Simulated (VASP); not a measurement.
WSe2:

```xyz
6
Lattice="3.7635 0.0000 0.0000 -1.8818 3.2593 0.0000 0.0000 0.0000 12.1427" Properties=species:S:1:pos:R:3 pbc="T T T"
W     0.0000    0.0000    0.0000
W     0.0000    0.0000    6.0714
Se    0.0000    2.1729    1.5300
Se    1.8818    1.0864    4.5414
Se    0.0000    2.1729    7.6013
Se    1.8818    1.0864   10.6127
```

Base run:

| Property | Result |
| --- | --- |
| Program | VASP 6.6.1 |
| Functional | LDA |
| Potentials or basis | VASP PAW LDA potentials, release 64 (W_sv, Se) |
| Cutoff | 520 eV |
| k mesh | 6 × 6 × 2 |
| Occupations | gaussian, width 0.05 eV |
| Spin | collinear spin |
| Starting moments | [1.58, -1.58, -0.06, 0.06, 0.06, -0.06] μB |
| Hubbard terms | W d U = 2.0 eV |

Its results: pressure -14.7 GPa; net moment 0.00 μB per cell; site moments W +0.07, -0.07; Se -0.00, +0.00 (each value once) μB; largest force 0.896 eV/Å.

Problem. The run is repeated on the same cell with these changes: further incar settings from ALGO = Normal; EDIFF = 1e-06; NBANDS = 39 to ALGO = Fast; EDIFF = 1e-06; NBANDS = 39; moments at the start from [1.58, -1.58, -0.06, 0.06, 0.06, -0.06] to [2.0, 2.0, 0.0, 0.0, 0.0, 0.0]. What comes out?

Solution. Pressure -14.7 GPa; net moment 0.14 μB per cell; site moments W +0.06; Se -0.00 μB; largest force 0.908 eV/Å.

Caveats: the stress differs along the axes, from -18 to -8 GPa.

Cost: of two timed runs behind this (LDA+U single point; inputs of 6 atoms), the shorter took 3.4 min of wall time and the longer 5.8 min, on one MPI rank of Intel Xeon Platinum 8259CL (Skylake/Cascade Lake) or virtual AMD Turin. Launch command: `mpirun -np 1 vasp_std > vasp.out`. The hosts were shared, so the times are rough.
